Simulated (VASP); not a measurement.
# Rb (P2_1/m) in VASP: a series of runs, part 2 of 2

VASP 6.6.1.

## (4) Single point, PBEsol

The input, INCAR:

```
SYSTEM = Rb
PREC     = Accurate       ! precision mode
ENCUT    = 520            ! plane-wave cutoff, eV
EDIFF    = 1E-7           ! SCF threshold, eV
ISMEAR   = -1             ! smearing method
SIGMA    = 0.05           ! smearing width, eV
LREAL    = .FALSE.        ! projectors in reciprocal space
LASPH    = .TRUE.         ! aspherical terms in the spheres
NELM     = 80             ! most SCF steps
ALGO     = Normal         ! electronic algorithm
ISIF     = 2              ! what is computed and relaxed
LWAVE    = .FALSE.        ! write WAVECAR
LCHARG   = .FALSE.        ! write CHGCAR
GGA      = PS             ! functional
NBANDS   = 26             ! bands
```

The input, KPOINTS:

```
regular mesh
0
G
  8 8 2
  0 0 0
```

The input, POSCAR:

```
Rb
1.0
    5.0887800000      0.1272195000      0.0000000000
   -2.4342146750      4.3434032500      0.0000000000
    0.0000000000      0.0000000000     16.8837260000
Rb
4
Direct
    0.0000000000      0.0000000000      0.0000000000
    0.3333333333      0.6666666667      0.7500000000
    0.0000000000      0.0000000000      0.5000000000
    0.6666666667      0.3333333333      0.2500000000
```

Potentials or basis: VASP PAW PBE potentials, release 64 (Rb_sv).

The run is started by

```sh
> cat potpaw_PBE.64/Rb_sv/POTCAR > POTCAR
> mpirun -np 1 vasp_std > vasp.out
```

OUTCAR:

```text
SYSTEM = Rb
   PREC = Accurate
   ENCUT = 520
   EDIFF = 1E-7
   ISMEAR = -1
   LREAL = .FALSE.
   LASPH = .TRUE.
   NELM = 80
   ISIF = 2
   GGA = PS

 ion  position               nearest neighbor table
   1  0.000  0.000  0.000-   2 5.11   4 5.11   2 5.14   4 5.14   4 5.18   2 5.18
   2  0.333  0.667  0.750-   1 5.11   3 5.11   1 5.14   3 5.14   1 5.18   3 5.18
   3  0.000  0.000  0.500-   2 5.11   4 5.11   2 5.14   4 5.14   4 5.18   2 5.18
   4  0.667  0.333  0.250-   1 5.11   3 5.11   1 5.14   3 5.14   1 5.18   3 5.18

  Warning from LATTYP: Monoclinic adjustment (A1->A3, A2->A1, A3->A2)!
  LATTYP: Found a simple monoclinic cell.
 ALAT       =     4.9790112348
 B/A-ratio  =     3.3909796953
 C/A-ratio  =     1.0223656375
 COS(beta)  =    -0.4669407369

  Lattice vectors:

 A1 = (  -2.4342146750,   4.3434032500,   0.0000000000)
 A2 = (   0.0000000000,   0.0000000000,  16.8837260000)
 A3 = (   5.0887800000,   0.1272195000,   0.0000000000)

Analysis of symmetry for initial positions (statically):
=====================================================================
 Subroutine PRICEL returns:
 Original cell was already a primitive cell.

 Routine SETGRP: Setting up the symmetry group for a
 simple monoclinic supercell.

 Subroutine GETGRP returns: Found  4 space group operations
 (whereof  2 operations were pure point group operations)
 out of a pool of  4 trial point group operations.

The static configuration has the point symmetry S_2 .
 The point group associated with its full space group is C_2h.

Analysis of symmetry for dynamics (positions and initial velocities):
=====================================================================
 Subroutine PRICEL returns:
 Original cell was already a primitive cell.

 Routine SETGRP: Setting up the symmetry group for a
 simple monoclinic supercell.

 Subroutine GETGRP returns: Found  4 space group operations
 (whereof  2 operations were pure point group operations)
 out of a pool of  4 trial point group operations.

The dynamic configuration has the point symmetry S_2 .
 The point group associated with its full space group is C_2h.

 Subroutine INISYM returns: Found  4 space group operations
 (whereof  2 operations are pure point group operations),
 and found     1 'primitive' translations

----------------------------------------------------------------------------------------

                                     Primitive cell

  volume of cell :     378.4032

  direct lattice vectors                    reciprocal lattice vectors
     5.088780000  0.127219500  0.000000000     0.193795489  0.108610644  0.000000000
    -2.434214675  4.343403250  0.000000000    -0.005676324  0.227052970  0.000000000
     0.000000000  0.000000000 16.883726000     0.000000000  0.000000000  0.059228632

  length of vectors
     5.090369995  4.979011235 16.883726000     0.222155269  0.227123913  0.059228632

  position of ions in fractional coordinates (direct lattice)
     0.000000000  0.000000000  0.000000000
     0.333333333  0.666666667  0.750000000
     0.000000000  0.000000000  0.500000000
     0.666666667  0.333333333  0.250000000

  ion indices of the primitive-cell ions
   primitive index   ion index
                 1           1
                 2           2
                 3           3
                 4           4

----------------------------------------------------------------------------------------

 KPOINTS: regular mesh

Automatic generation of k-mesh.
 Grid dimensions read from file:
 generate k-points for:    8    8    2

 Generating k-lattice:

  Cartesian coordinates                     Fractional coordinates (reciprocal lattice)
     0.024224436  0.013576330  0.000000000     0.125000000  0.000000000  0.000000000
    -0.000709541  0.028381621  0.000000000     0.000000000  0.125000000  0.000000000
     0.000000000  0.000000000  0.029614316     0.000000000  0.000000000  0.500000000

  Length of vectors
     0.027769409  0.028390489  0.029614316

  Shift w.r.t. Gamma in fractional coordinates (k-lattice)
     0.000000000  0.000000000  0.000000000

 Subroutine IBZKPT returns following result:
 ===========================================

 Found     68 irreducible k-points:

 Following reciprocal coordinates:
            Coordinates               Weight
  0.000000  0.000000  0.000000      1.000000
  0.125000  0.000000  0.000000      2.000000
  0.250000  0.000000  0.000000      2.000000
  0.375000  0.000000  0.000000      2.000000
  0.500000  0.000000  0.000000      1.000000
 -0.000000  0.125000  0.000000      2.000000
[... 16 lines left out ...]
  0.125000  0.375000  0.000000      2.000000
  0.250000  0.375000  0.000000      2.000000
 [... further k-points ...]
   k-points           NKPTS =     68   k-points in BZ     NKDIM =     68   number of bands    NBANDS=     26
   number of dos      NEDOS =    301   number of ions     NIONS =      4
   total plane-waves  NPLWV = 201600
   dimension x,y,z NGX =    40 NGY =   40 NGZ =  126
   dimension x,y,z NGXF=    80 NGYF=   80 NGZF=  252
   ions per type =               4
   NGX,Y,Z   is equivalent  to a cutoff of  13.06, 13.36, 12.41 a.u.
   NGXF,Y,Z  is equivalent  to a cutoff of  26.13, 26.71, 24.81 a.u.
 SYSTEM =  Rb
   PREC   = accura    normal or accurate (medium, high low for compatibility)
   ISTART =      0    job   : 0-new  1-cont  2-samecut
   ICHARG =      2    charge: 1-file 2-atom 10-const
   ISPIN  =      1    spin polarized calculation?
   LNONCOLLINEAR =      F non collinear calculations
   LSORBIT =      F    spin-orbit coupling
   LASPH  =      T    aspherical Exc in radial PAW
   ENCUT  =  520.0 eV  38.22 Ry    6.18 a.u.   9.46  9.26 31.39*2*pi/ulx,y,z
   NELM   =     80;   NELMIN=  2; NELMDL= -5     # of ELM steps
   EDIFF  = 0.1E-06   stopping-criterion for ELM
   LREAL  =      F    real-space projection
   EDIFFG = 0.1E-05   stopping-criterion for IOM
   NSW    =      0    number of steps for IOM
   IBRION =     -1    ionic relax: 0-MD 1-quasi-New 2-CG
   NFREE  =      0    steps in history (QN), initial steepest desc. (CG)
   ISIF   =      2    stress and relaxation
   ISYM   =      2    0-nonsym 1-usesym 2-fastsym
   POTIM  = 0.5000    time-step for ionic-motion
   TEBEG  =    0.0;   TEEND  =   0.0 temperature during run
   PSTRESS=    0.0 pullay stress
   NELECT =      36.0000    total number of electrons
   NUPDOWN=      -1.0000    fix difference up-down
   EMIN   =  10.00;   EMAX   =-10.00  energy-range for DOS
   EFERMI =   0.00;   METHOD = LEGACY
   ISMEAR =    -1;   SIGMA  =   0.05  broadening in eV -4-tet -1-fermi 0-gaus
   EFERMI_NEDOS =   21; number of points for ismear=-14 and -15
   IALGO  =     38    algorithm
   IMIX   =      4    mixing-type and parameters
     AMIX     =   0.40;   BMIX     =  1.00
     AMIX_MAG =   1.60;   BMIX_MAG =  1.00
  volume/ion in A,a.u.               =      94.60       638.40
  Fermi-wavevector in a.u.,A,eV,Ry     =   0.747350  1.412287  7.599291  0.558532
  Thomas-Fermi vector in A             =   1.843384
   LORBIT       =      0    0 simple, 1 ext, 2 COOP (PROOUT), +10 PAW based schemes
   GGA     = PS    functional components
   LHFCALC =     F    Hartree Fock is set to
   AEXX    =    0.0000 exact exchange contribution
   IVDW    =     0    specifies the selected vdW correction
   LEPSILON=     F    determine dielectric tensor
   LRPA    =     F    only Hartree local field effects (RPA)
 non-spin polarized calculation
  energy-cutoff  :      520.00
  volume of cell :      378.40
 maximum number of plane-waves:     10234
 NGX is ok and might be reduce to    40

 number of electron      36.0000000 magnetization

 Free energy of the ion-electron system (eV)
  ---------------------------------------------------
  ext. energy  EPLUGINS =         0.00000000
  ---------------------------------------------------
  free energy    TOTEN  =        -4.09084130 eV

  energy without entropy =       -4.05898906  energy(sigma->0) =       -4.07491518

 E-fermi :  -0.1739     XC(G=0):  -5.4246

 val. band max:       -0.1752418643   @ k =  -0.2500   0.2500   0.5000
 cond. band min:      -0.1436990087   @ k =   0.1250   0.5000   0.5000
 fundamental gap:      0.0315428556
 Fermi energy:        -0.1739194984

 k-point     1 :       0.0000    0.0000    0.0000
  band No.  band energies     occupation
      1     -29.0118      2.00000
      2     -29.0106      2.00000
      3     -29.0100      2.00000
      4     -29.0088      2.00000
      5     -13.1429      2.00000
      6     -13.1042      2.00000
[... 685 lines left out ...]
     25       1.5123      0.00000
     26       1.6231      0.00000

 [... further k-points ...]
[... 5 lines left out ...]
  --------------------------------------------------------------------------------------
  -------------------------------------------------------------------------------------
  Total       -0.4568659     -0.4429347     -0.6132247     -0.1177032      0.0000000      0.0000000
  in kB       -1.9343924     -1.8754067     -2.5964231     -0.4983611      0.0000000      0.0000000
  external PRESSURE =      -2.1354074 kB  Pullay stress =       0.0000000 kB

 VOLUME and BASIS-vectors are now :
 -----------------------------------------------------------------------------
  energy-cutoff  :      520.00
  volume of cell :      378.40
      direct lattice vectors                 reciprocal lattice vectors
     5.088780000  0.127219500  0.000000000     0.193795489  0.108610644  0.000000000
    -2.434214675  4.343403250  0.000000000    -0.005676324  0.227052970  0.000000000
     0.000000000  0.000000000 16.883726000     0.000000000  0.000000000  0.059228632

 POSITION                                       TOTAL-FORCE (eV/Angst)
 -----------------------------------------------------------------------------------
      0.00000      0.00000      0.00000         0.000000      0.000000      0.000000
      0.07345      2.93801     12.66279         0.008159     -0.000134      0.000000
      0.00000      0.00000      8.44186         0.000000      0.000000      0.000000
      2.58112      1.53261      4.22093        -0.008159      0.000134     -0.000000
 -----------------------------------------------------------------------------------
    total drift:                                0.000000      0.000000      0.000000

  FREE ENERGIE OF THE ION-ELECTRON SYSTEM (eV)
  ---------------------------------------------------
  free  energy   TOTEN  =        -4.0908412997 eV

  energy  without entropy=       -4.0589890647  energy(sigma->0) =       -4.07491518
```

Wall time 12 min (1 thread of Intel Xeon (Emerald Rapids), shared host); peak memory 0.78 GiB.

Results:

```
Free energy            : -4.0908 eV
Pressure               : -0.2 GPa
Largest force          : 0.008 eV/Å
Band gap on the k mesh : zero (bands 18 and 19 overlap by 1.92 eV)
```

Forces in eV/Å, atoms in the order of the input:
```
Rb   0.000  0.000  0.000
Rb   0.008  0.000  0.000
Rb   0.000  0.000  0.000
Rb  -0.008  0.000  0.000
```

Caveat: the PAW data sets were made with another functional, which shifts forces and pressure a little.

## (5) The runs side by side

```tsv
cell	gap on the mesh (eV)	pressure (GPa)	largest force (eV/Å)
a = 5.089, b = 5.162, c = 16.884 Å, angles 90.0, 90.0, 121.4°, 4 atoms	none	-0.2	0.01
a = 5.089, b = 5.016, c = 16.884 Å, angles 90.0, 90.0, 118.6°, 4 atoms	none	-0.2	0.01
a = 5.090, b = 4.979, c = 16.884 Å, angles 90.0, 90.0, 117.8°, 4 atoms	none	-0.2	0.01
```

Alike in all rows: task single point; level PBEsol; potentials or basis VASP PAW PBE potentials, release 64 (Rb_sv); no spin polarisation; k mesh 8 × 8 × 2; cutoff (eV) 520; smearing fermi-dirac 0.05 eV.

Caveats: the PAW data sets were made with another functional, which shifts forces and pressure a little.

Total energies depend on the potentials used, so only differences within one code and one set of settings carry meaning.

The gap in the log of VASP goes by the Fermi energy; the results here count the filled bands.